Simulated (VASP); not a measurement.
# Al15ZnN15 (a cell with a defect) in VASP: notebook, part 2 of 2

VASP 6.6.1. The steps go on from the part before.

**4. Single point, PBE**

The input, INCAR:

```
PREC     = Accurate       # precision mode
ENCUT    = 520            # plane-wave cutoff, eV
EDIFF    = 1E-6           # SCF threshold, eV
ISMEAR   = -1             # smearing method
SIGMA    = 0.01           # smearing width, eV
LREAL    = Auto         
LASPH    = T              # aspherical terms in the spheres
NELM     = 120            # most SCF steps
ALGO     = Normal         # electronic algorithm
ISIF     = 2              # what is computed and relaxed
LWAVE    = F              # write WAVECAR
LCHARG   = F              # write CHGCAR
GGA      = PE             # functional
NBANDS   = 87             # bands
NELECT   = 130.0        
GGA_COMPAT= F
```

The input, KPOINTS:

```
regular mesh
0
Gamma
  1 1 1
```

The input, POSCAR:

```
Al15ZnN15
1.0
    6.2595139100      0.0000000600      0.0000000000
   -3.1297570100      5.4208980300      0.0000000000
    0.0000000000      0.0000000000     10.0348065900
Al Zn N
15 1 15
Direct
    0.3366061415      0.1712579677      0.1999786425
    0.3512168103      0.1432205466      0.7403485990
    0.1705606026      0.3350376598      0.9982444515
    0.3346162901      0.6828508781      0.2460909414
    0.1440568155      0.8414092953      0.5156923508
    0.3600048696      0.6841021465      0.7621545001
    0.1633470294      0.8272332306      0.9896541514
    0.8273109621      0.1722933996      0.2480420502
    0.6541996291      0.3482576042      0.5127494939
    0.8195575693      0.1412160765      0.7540885748
    0.6772791512      0.3371860067      0.9884237340
    0.8330591608      0.6711186836      0.2458984115
    0.6547137620      0.8472922633      0.4903110943
    0.8355819426      0.6579002095      0.7566155792
    0.6757007843      0.8321877546      1.0052559468
    0.1482178968      0.3722490222      0.4790465025
    0.1688305473      0.3402037780      0.1945876069
    0.3358923843      0.1676024848      0.9382747854
    0.2835784342      0.1880900503      0.5601402428
    0.3305383550      0.7201161060      0.4328879646
    0.1633793488      0.8382926528      0.1799390934
    0.3423111796      0.6640169137      0.9467403198
    0.1619531011      0.7977183792      0.7090832231
    0.7931079516      0.1745561247      0.4345850576
    0.6697945864      0.3396907578      0.1791612010
    0.8452034906      0.1639034611      0.9393287170
    0.6928306203      0.3325286601      0.7047193124
    0.8201102542      0.6720753518      0.4430261769
    0.6684779725      0.8403493175      0.1941974648
    0.8329215362      0.6668498337      0.9422480558
    0.6706998955      0.8231451570      0.6883219859
```

Potentials or basis: VASP PAW PBE potentials, release 64 (Al, Zn, N).

Run with:

```console
cat potpaw_PBE.64/Al/POTCAR potpaw_PBE.64/Zn/POTCAR potpaw_PBE.64/N/POTCAR > POTCAR
mpirun -np 1 vasp_gam > vasp.out
```

OUTCAR:

```text
PREC = Accurate
   ENCUT = 520
   EDIFF = 1E-6
   ISMEAR = -1
   LREAL = Auto
   LASPH = T
   NELM = 120
   ISIF = 2
   GGA = PE
   NELECT = 130.0

 ion  position               nearest neighbor table
   1  0.337  0.171  0.200-  21 1.82  25 1.82  17 1.83   3 2.70  11 2.81   7 2.82   4 3.09   8 3.11
                            12 3.15  12 3.17   8 3.23   4 3.24
   2  0.351  0.143  0.740-  27 1.89  23 1.90  19 1.91  18 2.00   5 2.81   9 2.83   6 2.91  10 2.94
                             7 3.04  11 3.06  14 3.14  14 3.14   3 3.28  10 3.32
   3  0.171  0.335  0.998-  22 1.86  26 1.86  18 1.90  17 1.97   1 2.70   6 3.03  11 3.10  10 3.10
                             7 3.10   4 3.12   8 3.12  15 3.12  15 3.14   7 3.16  11 3.17   2 3.28
   4  0.335  0.683  0.246-  29 1.88  20 1.89  21 1.89  17 1.93  16 2.89  13 3.00  15 3.05   8 3.07
                             1 3.09   7 3.09  12 3.10   3 3.12  12 3.16   8 3.19   1 3.24   5 3.30
   5  0.144  0.841  0.516-  20 1.88  28 1.90  19 1.94  23 1.97   2 2.81  14 2.95  16 2.97   9 3.08
                            13 3.09   9 3.18  13 3.19  12 3.19   6 3.20   4 3.30
   6  0.360  0.684  0.762-  23 1.79  31 1.84  22 1.86  10 2.87   2 2.91   7 2.94  15 2.98   3 3.03
                            14 3.06  13 3.16   5 3.20  14 3.20
   7  0.163  0.827  0.990-  30 1.85  22 1.90  21 1.91  18 1.92   1 2.82  14 2.94   6 2.94   2 3.04
                            11 3.06  15 3.07   4 3.09   3 3.10  12 3.13   3 3.16  15 3.20  11 3.20
   8  0.827  0.172  0.248-  29 1.88  24 1.88  25 1.89  17 1.93  16 2.91  13 3.00  15 3.06   4 3.07
                            12 3.10   1 3.11  11 3.12   3 3.12  12 3.16   4 3.19   1 3.23   9 3.26
   9  0.654  0.348  0.513-  24 1.87  28 1.89  27 1.95  19 2.07   2 2.83  14 2.97  16 3.04   5 3.08
                            13 3.13  13 3.15  10 3.16   5 3.18  12 3.20   8 3.26
  10  0.820  0.141  0.754-  27 1.81  31 1.85  26 1.87   6 2.87   2 2.94  11 2.99  15 3.03  14 3.08
                            13 3.09   3 3.10   9 3.16  14 3.19   2 3.32
  11  0.677  0.337  0.988-  30 1.85  26 1.91  25 1.91  18 1.92   1 2.81  14 2.90  10 2.99   7 3.06
                             2 3.06   3 3.10  15 3.11   8 3.12  12 3.16  15 3.16   3 3.17   7 3.20
  12  0.833  0.671  0.246-  29 1.88  21 1.91  25 1.92  28 1.98  15 2.97   4 3.10   8 3.10  13 3.12
                             7 3.13   1 3.15   8 3.16  11 3.16   4 3.16   1 3.17   5 3.19   9 3.20
  13  0.655  0.847  0.490-  20 1.86  24 1.87  28 1.91  31 2.00   4 3.00   8 3.00  16 3.08  10 3.09
                             5 3.09  12 3.12   9 3.13   9 3.15   6 3.16   5 3.19  16 3.19  14 3.34
  14  0.836  0.658  0.757-  23 1.84  27 1.84  30 1.86  31 1.92  11 2.90   7 2.94   5 2.95   9 2.97
[... 231 lines left out ...]
 Free energy of the ion-electron system (eV)
  ---------------------------------------------------
  ext. energy  EPLUGINS =         0.00000000
  ---------------------------------------------------
  free energy    TOTEN  =      -224.89530813 eV

  energy without entropy =     -224.89529690  energy(sigma->0) =     -224.89530252

 E-fermi :   6.5183     XC(G=0): -10.6177

 val. band max:        6.4119401288   @ k =   0.0000   0.0000   0.0000
 cond. band min:       6.6245728373   @ k =   0.0000   0.0000   0.0000
 fundamental gap:      0.2126327086
 Fermi energy:         6.5182564824

 k-point     1 :       0.0000    0.0000    0.0000
  band No.  band energies     occupation
      1      -9.4833      2.00000
      2      -8.6766      2.00000
      3      -8.2498      2.00000
      4      -7.8592      2.00000
      5      -7.7930      2.00000
      6      -7.4337      2.00000
[... 69 lines left out ...]
     76      11.6450      0.00000
     77      11.7085      0.00000
 [bands above 77 left out]

------------------------ aborting loop because EDIFF is reached ----------------------------------------

  FORCE on cell =-STRESS in cart. coord.  units (eV):
  Direction    XX          YY          ZZ          XY          YZ          ZX
  --------------------------------------------------------------------------------------
  -------------------------------------------------------------------------------------
  Total       -5.0653392     -0.3473468    -25.6355974      1.9048366     -3.8022342      6.8694359
  in kB      -23.8340728     -1.6343798   -120.6238454      8.9628775    -17.8907520     32.3229361
  external PRESSURE =     -48.6974327 kB  Pullay stress =       0.0000000 kB

 VOLUME and BASIS-vectors are now :
 -----------------------------------------------------------------------------
  energy-cutoff  :      520.00
  volume of cell :      340.50
      direct lattice vectors                 reciprocal lattice vectors
     6.259513910  0.000000060  0.000000000     0.159756813  0.092235641  0.000000000
    -3.129757010  5.420898030  0.000000000    -0.000000002  0.184471279  0.000000000
     0.000000000  0.000000000 10.034806590     0.000000000  0.000000000  0.099653141

 POSITION                                       TOTAL-FORCE (eV/Angst)
 -----------------------------------------------------------------------------------
      1.57099      0.92837      2.00675        -0.045433     -0.005028      0.090118
      1.75020      0.77638      7.42926        -0.005613      0.015295     -0.086577
      0.01904      1.81621     10.01719        -0.016490      0.015962      0.011555
     -0.04262      3.70166      2.46948        -0.011156     -0.021480      0.003360
     -1.73168      4.56119      5.17487         0.033497     -0.024469     -0.066563
      0.11238      3.70845      7.64807         0.010122      0.035252     -0.000093
[... 23 lines left out ...]
      3.12661      3.61492      9.45528        -0.016864      0.026780      0.024467
      1.62201      4.46219      6.90718         0.049917      0.074211     -0.008755
 -----------------------------------------------------------------------------------
    total drift:                                0.004599     -0.001297      0.014470

  FREE ENERGIE OF THE ION-ELECTRON SYSTEM (eV)
  ---------------------------------------------------
  free  energy   TOTEN  =      -224.8953081340 eV

  energy  without entropy=     -224.8952969026  energy(sigma->0) =     -224.89530252
```

Run time: 67 s. Hardware: 1 thread of AMD EPYC 7R43 (Zen 3), shared host; peak memory 0.37 GiB.

What came out:

- Free energy: -224.8953 eV
- Largest force: 0.962 eV/Å

Forces in eV/Å, atoms in the order of the input:
```
Al  -0.045 -0.005  0.090
Al  -0.006  0.015 -0.087
Al  -0.016  0.016  0.012
Al  -0.011 -0.021  0.003
Al   0.033 -0.024 -0.067
Al   0.010  0.035  0.000
Al  -0.007  0.027  0.011
Al  -0.033  0.000  0.016
Al  -0.186 -0.087  0.057
Al  -0.160  0.008  0.211
Al  -0.064  0.004  0.020
Al  -0.021 -0.011  0.042
Al   0.005  0.005 -0.032
Al   0.016  0.024  0.008
Al  -0.024 -0.002  0.062
Zn  -0.012 -0.076 -0.027
N   -0.046  0.001 -0.024
N   -0.042  0.011 -0.073
N    0.794  0.001 -0.543
N    0.042 -0.016 -0.026
N   -0.010 -0.006  0.025
N   -0.013  0.029  0.018
N   -0.047  0.006 -0.063
N   -0.052 -0.038  0.016
N   -0.047 -0.016  0.034
N   -0.051  0.000  0.142
N    0.006  0.058  0.092
N   -0.027 -0.027  0.030
N   -0.017 -0.009  0.038
N   -0.017  0.027  0.024
N    0.050  0.074 -0.009
```

Caveat: the k points lie up to 1.16 Å⁻¹ apart, too coarse for converged energies, forces and pressures; the cell carries a net charge on a neutralising background, which shifts energy and pressure; the cell is charged against a uniform background, so pressure and absolute levels hang on convention.
